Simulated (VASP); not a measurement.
# Y2SiSb2 (P1) in VASP: further runs

The runs below take Y2SiSb2 through single point, with PBEsol.

Everything below comes from runs of VASP 6.6.1. Logs are shortened: lines on timing, memory, paths and dates and some standing lists are left out, and cuts for length are marked.

## 1. The cell of the first run

The typed cell holds 5 atoms: a = 8.003 Å, b = 4.592 Å, c = 4.513 Å, α = 61.32°, β = 74.25°, γ = 91.80°.

## 2. Single point, PBEsol, non-collinear spin, zero start, spin-orbit coupling

INCAR

```
ALGO = Normal ; EDIFF = 1E-6
ENCUT = 400 ; GGA = PS
GGA_COMPAT = F ; ISIF = 2
ISMEAR = 0 ; LASPH = T
LCHARG = F ; LMAXMIX = 4
LORBIT = 11 ; LORBMOM = T
LREAL = F ; LSORBIT = T
LWAVE = F ; MAGMOM = 0 0 0 0 0 0 0 0 0 0 0 0 0 0 0
NBANDS = 51 ; NELM = 200
PREC = Accurate ; SIGMA = 0.1
```

KPOINTS

```
k-points
0
Gamma
  2 4 4
```

POSCAR

```
Y2SiSb2
1.0
   -3.3782670000      6.5105620000      3.2009260000
    3.2445280000     -0.0905650000      3.2483170000
    3.1963810000      3.1855470000     -0.0424180000
Sb Y Si
2 2 1
Direct
    0.0054920222      1.0059997270      0.0005557019
    0.4987851434      0.5015093064      0.9985982281
    0.2487151518      0.7511031784      0.5246126468
    0.7498191332      0.2367504001      0.5037462466
    0.6249711846      0.8243503195      0.3465196531
```

Potentials or basis: VASP PAW PBE potentials, release 64 (Sb, Y_sv, Si).

Launch:

```bash
$ cat potpaw_PBE.64/Sb/POTCAR potpaw_PBE.64/Y_sv/POTCAR potpaw_PBE.64/Si/POTCAR > POTCAR
$ mpirun -np 1 vasp_ncl > vasp.out
```

OUTCAR:

```text
EDIFF = 1E-6
   ENCUT = 400
   GGA = PS
   ISIF = 2
   ISMEAR = 0
   LASPH = T
   LORBIT = 11
   LREAL = F
   LSORBIT = T
   NELM = 200
   PREC = Accurate

 ion  position               nearest neighbor table
   1  0.005  0.006  0.001-   5 2.90   3 3.17   3 3.22   4 3.22   4 3.27   3 3.28   4 3.34
   2  0.499  0.502  0.999-   5 2.45   5 2.95   5 3.09   3 3.16   4 3.21   3 3.26   4 3.27   4 3.29
                             3 3.34
   3  0.249  0.751  0.525-   5 2.86   2 3.16   1 3.17   1 3.22   2 3.26   1 3.28   2 3.34
   4  0.750  0.237  0.504-   5 2.58   5 2.74   5 3.16   2 3.21   1 3.22   1 3.27   2 3.27   2 3.29
                             1 3.34
   5  0.625  0.824  0.347-   2 2.45   4 2.58   4 2.74   3 2.86   1 2.90   2 2.95   2 3.09   4 3.16

  LATTYP: Found a triclinic cell.
 ALAT       =     4.6437231625
 B/A-ratio  =     0.9888678778
 C/A-ratio  =     1.9887825764
 COS(alpha) =     0.0010591087
 COS(beta)  =     0.4903060650
 COS(gamma) =     0.5225196209

  Lattice vectors:

 A1 = (   0.0481470000,  -3.2761120000,   3.2907350000)
 A2 = (   3.2445280000,  -0.0905650000,   3.2483170000)
 A3 = (  -6.5265010000,   0.0489030000,   6.5340790000)

Analysis of symmetry for initial positions (statically):
=====================================================================
 Subroutine PRICEL returns:
 Original cell was already a primitive cell.

 Routine SETGRP: Setting up the symmetry group for a
 triclinic supercell.

 Subroutine GETGRP returns: Found  1 space group operations
 (whereof  1 operations were pure point group operations)
 out of a pool of  2 trial point group operations.

The static configuration has the point symmetry C_1 .

Analysis of symmetry for dynamics (positions and initial velocities):
=====================================================================
 Subroutine PRICEL returns:
 Original cell was already a primitive cell.

 Routine SETGRP: Setting up the symmetry group for a
 triclinic supercell.

 Subroutine GETGRP returns: Found  1 space group operations
 (whereof  1 operations were pure point group operations)
 out of a pool of  2 trial point group operations.

The dynamic configuration has the point symmetry C_1 .

Analysis of structural, dynamic, and magnetic symmetry:
[... 1441 lines left out ...]
 # of ion     p       d       f       tot
 ------------------------------------------------
  1        -0.000  -0.000   0.000  -0.000
  2        -0.000   0.000   0.000  -0.000
  3         0.000  -0.000  -0.000  -0.000
  4         0.000   0.000   0.000   0.000
  5        -0.000   0.000   0.000  -0.000
 ------------------------------------------------
           -0.000  -0.000   0.000  -0.000

 orbital moment (y)

 # of ion     p       d       f       tot
 ------------------------------------------------
  1        -0.000   0.000   0.000  -0.000
  2         0.000   0.000   0.000   0.000
  3         0.000   0.000   0.000   0.000
  4        -0.000  -0.000   0.000  -0.000
  5        -0.000   0.000   0.000  -0.000
 ------------------------------------------------
           -0.000   0.000   0.000  -0.000

 orbital moment (z)

 # of ion     p       d       f       tot
 ------------------------------------------------
  1        -0.000   0.000   0.000  -0.000
  2         0.000   0.000   0.000   0.000
  3         0.000  -0.000  -0.000  -0.000
  4        -0.000  -0.000  -0.000  -0.000
  5        -0.000   0.000   0.000  -0.000
 ------------------------------------------------
           -0.000  -0.000  -0.000  -0.000

 Spin-Orbit-Coupling matrix elements

 Ion:    1  E_soc:     -0.1298499
 l=   1
     0.0000000    -0.0212891    -0.0217343
    -0.0212891     0.0000000    -0.0217202
    -0.0217343    -0.0217202     0.0000000
 l=   2
     0.0000000    -0.0000213     0.0000000    -0.0000207    -0.0000447
    -0.0000213     0.0000000    -0.0000307    -0.0000155    -0.0000102
     0.0000000    -0.0000307     0.0000000    -0.0000304     0.0000000
    -0.0000207    -0.0000155    -0.0000304     0.0000000    -0.0000079
    -0.0000447    -0.0000102     0.0000000    -0.0000079     0.0000000
 l=   3
     0.0000000     0.0000000     0.0000000     0.0000000     0.0000000     0.0000000     0.0000000
     0.0000000     0.0000000     0.0000000     0.0000000     0.0000000     0.0000000     0.0000000
     0.0000000     0.0000000     0.0000000     0.0000000     0.0000000     0.0000000     0.0000000
     0.0000000     0.0000000     0.0000000     0.0000000     0.0000000     0.0000000     0.0000000
[... 69 lines left out ...]
 l=   2
     0.0000000     0.0000000     0.0000000     0.0000000     0.0000000
     0.0000000     0.0000000     0.0000000     0.0000000     0.0000000
     0.0000000     0.0000000     0.0000000     0.0000000     0.0000000
     0.0000000     0.0000000     0.0000000     0.0000000     0.0000000
     0.0000000     0.0000000     0.0000000     0.0000000     0.0000000
 l=   3
     0.0000000     0.0000000     0.0000000     0.0000000     0.0000000     0.0000000     0.0000000
     0.0000000     0.0000000     0.0000000     0.0000000     0.0000000     0.0000000     0.0000000
     0.0000000     0.0000000     0.0000000     0.0000000     0.0000000     0.0000000     0.0000000
     0.0000000     0.0000000     0.0000000     0.0000000     0.0000000     0.0000000     0.0000000
     0.0000000     0.0000000     0.0000000     0.0000000     0.0000000     0.0000000     0.0000000
     0.0000000     0.0000000     0.0000000     0.0000000     0.0000000     0.0000000     0.0000000
     0.0000000     0.0000000     0.0000000     0.0000000     0.0000000     0.0000000     0.0000000

 total charge

# of ion       s       p       d       f       tot
--------------------------------------------------
    1        1.131   1.335   0.018   0.000   2.485
    2        1.156   1.302   0.051   0.000   2.508
    3        2.176   6.221   0.938   0.025   9.360
    4        2.195   6.303   1.138   0.043   9.681
    5        0.833   0.897   0.000   0.000   1.730
--------------------------------------------------
tot          7.491  16.058   2.146   0.068  25.764

 magnetization (x)

# of ion       s       p       d       f       tot
--------------------------------------------------
    1        0.000  -0.000   0.000   0.000  -0.000
    2       -0.000  -0.000  -0.000   0.000  -0.000
    3        0.000   0.000   0.000  -0.000   0.000
    4        0.000  -0.000  -0.000  -0.000  -0.000
    5       -0.000  -0.000   0.000   0.000  -0.000
--------------------------------------------------
tot          0.000  -0.000   0.000  -0.000  -0.000

 magnetization (y)

# of ion       s       p       d       f       tot
--------------------------------------------------
    1       -0.000   0.000   0.000   0.000   0.000
    2       -0.000  -0.000  -0.000   0.000  -0.000
    3       -0.000  -0.000  -0.000   0.000  -0.000
    4        0.000  -0.000   0.000   0.000   0.000
    5       -0.000  -0.000   0.000   0.000  -0.000
--------------------------------------------------
tot          0.000  -0.000   0.000   0.000   0.000

 magnetization (z)

# of ion       s       p       d       f       tot
--------------------------------------------------
    1       -0.000  -0.000   0.000   0.000  -0.000
    2       -0.000  -0.000   0.000   0.000  -0.000
    3        0.000   0.000   0.000  -0.000   0.000
    4       -0.000   0.000   0.000  -0.000  -0.000
    5        0.000   0.000   0.000   0.000   0.000
--------------------------------------------------
tot         -0.000   0.000   0.000  -0.000   0.000
```

OSZICAR:

```text
N       E                     dE             d eps       ncg     rms          rms(c)
DAV:   1     0.180302086104E+03    0.18030E+03   -0.13268E+04  3272   0.103E+03
DAV:   2    -0.138878796604E+02   -0.19419E+03   -0.18678E+03  3723   0.275E+02
DAV:   3    -0.309099539009E+02   -0.17022E+02   -0.16738E+02  4677   0.595E+01
DAV:   4    -0.326862575934E+02   -0.17763E+01   -0.17610E+01  5296   0.165E+01
DAV:   5    -0.327437151540E+02   -0.57458E-01   -0.57432E-01  4456   0.329E+00    0.367E+01
DAV:   6    -0.308697597018E+02    0.18740E+01   -0.46647E+00  3882   0.854E+00    0.225E+01
DAV:   7    -0.308218139886E+02    0.47946E-01   -0.28750E+00  5032   0.616E+00    0.941E+00
DAV:   8    -0.308002124763E+02    0.21602E-01   -0.24612E-01  4509   0.191E+00    0.301E+00
DAV:   9    -0.307804782234E+02    0.19734E-01   -0.12270E-01  4040   0.145E+00    0.102E+00
DAV:  10    -0.307796626099E+02    0.81561E-03   -0.95974E-03  4800   0.421E-01    0.254E-01
DAV:  11    -0.307794865570E+02    0.17605E-03   -0.72191E-04  4512   0.153E-01    0.110E-01
DAV:  12    -0.307794811673E+02    0.53897E-05   -0.96072E-05  4936   0.455E-02    0.294E-02
DAV:  13    -0.307794808111E+02    0.35616E-06   -0.55163E-06  4392   0.992E-03
   1 F= -.30779481E+02 E0= -.30773723E+02  d E =-.115147E-01  mag=    -0.0000    -0.0000     0.0000
```

stdout:

```text
POSCAR found type information on POSCAR SbY Si
 POSCAR found :  3 types and       5 ions
 scaLAPACK will be used
 -----------------------------------------------------------------------------
|                                                                             |
|                                                                             |
|     You enforced a specific xc type in the INCAR file but a different       |
|     I HOPE YOU KNOW WHAT YOU ARE DOING!                                     |
|                                                                             |
 -----------------------------------------------------------------------------

 LDA part: xc-table for (Slater+PW92), standard interpolation
 POSCAR, INCAR and KPOINTS ok, starting setup
 FFT: planning ... GRIDC
 FFT: planning ... GRID_SOFT
 FFT: planning ... GRID
 WAVECAR not read
 entering main loop
```

Run time: 12 min. Hardware: 1 thread of Intel Xeon 8259CL, shared host; peak memory 0.54 GiB.

Results:

| Property | Result |
| --- | --- |
| Free energy | -30.7795 eV |
| Pressure | 0.8 GPa |
| Largest force | 2.141 eV/Å |
| Net moment | 0.00 μB per cell |
| Valence electrons inside the program's atomic spheres | Sb 2.48, 2.51; Y 9.36, 9.68; Si 1.73 |

Forces on the atoms (eV/Å):
```
Sb  -0.342  0.512  0.299
Sb   1.065  0.525 -0.949
Y    0.446 -0.979 -0.494
Y    0.203  1.581  1.015
Si  -1.372 -1.638  0.129
```

Stress tensor (GPa, compression positive):
```
 0.61  0.58  2.14
 0.58  0.12 -0.30
 2.14 -0.30  1.81
```

Moments on the atoms (μB; x, y, z):
```
Sb  0.00 0.00 0.00
Sb  0.00 0.00 0.00
Y   0.00 0.00 0.00
Y   0.00 0.00 0.00
Si  0.00 0.00 0.00
```

Caveat: the k points lie up to 0.42 Å⁻¹ apart; the PAW data sets were made with another functional, which shifts forces and pressure a little.

## 3. Single point, PBEsol, non-collinear spin, zero start, spin-orbit coupling

INCAR

```
SYSTEM = Y2SiSb2
ALGO = Normal ; EDIFF = 1E-6
ENCUT = 400 ; GGA = PS
GGA_COMPAT = .FALSE. ; ISIF = 2
ISMEAR = 0 ; LASPH = .TRUE.
LCHARG = .FALSE. ; LMAXMIX = 4
LORBIT = 11 ; LORBMOM = .TRUE.
LREAL = .FALSE. ; LSORBIT = .TRUE.
LWAVE = .FALSE. ; MAGMOM = 0 0 0 0 0 0 0 0 0 0 0 0 0 0 0
NBANDS = 51 ; NELM = 200
PREC = Accurate ; SIGMA = 0.1
```

KPOINTS

```
k-points
0
G
  2 4 4
  0 0 0
```

POSCAR

```
Y2SiSb2
1.0
   -3.3782670000      6.5105620000      3.2009260000
    3.2445280000     -0.0905650000      3.2483170000
    3.1963810000      3.1855470000     -0.0424180000
Sb Y Si
2 2 1
Direct
    0.0117013926      1.0168220935     -0.0038006499
    0.4962389243      0.4978205999      1.0024799004
    0.2483795979      0.7442344045      0.5323443092
    0.7499289041      0.2360439838      0.5072047901
    0.6296897968      0.8372938389      0.3097565516
```

Potentials or basis: VASP PAW PBE potentials, release 64 (Sb, Y_sv, Si).

Launch:

```bash
$ cat potpaw_PBE.64/Sb/POTCAR potpaw_PBE.64/Y_sv/POTCAR potpaw_PBE.64/Si/POTCAR > POTCAR
$ mpirun -np 1 vasp_ncl > vasp.out
```

Wall time 13 min (1 thread of Intel Xeon 8259CL, shared host); peak memory 0.54 GiB.

The run converged. Its results:

* Free energy: -31.0114 eV
* Pressure: -0.4 GPa
* Largest force: 1.503 eV/Å
* Net moment: 0.00 μB per cell
* Valence electrons inside the program's atomic spheres: Sb 2.49, 2.48; Y 9.38, 9.64; Si 1.70

Forces in eV/Å, atoms in the order of the input:
```
Sb  -0.369  0.500  0.066
Sb   0.539  0.235 -0.286
Y    0.467 -1.018 -0.338
Y   -0.080  1.242  0.844
Si  -0.557 -0.960 -0.286
```

Stress tensor (GPa, compression positive):
```
-0.69 -0.35  1.76
-0.35 -0.71 -0.11
 1.76 -0.11  0.23
```

Moments on the atoms (μB; x, y, z):
```
Sb  0.00 0.00 0.00
Sb  0.00 0.00 0.00
Y   0.00 0.00 0.00
Y   0.00 0.00 0.00
Si  0.00 0.00 0.00
```

Caveat: the k points lie up to 0.42 Å⁻¹ apart; the PAW data sets were made with another functional, which shifts forces and pressure a little.
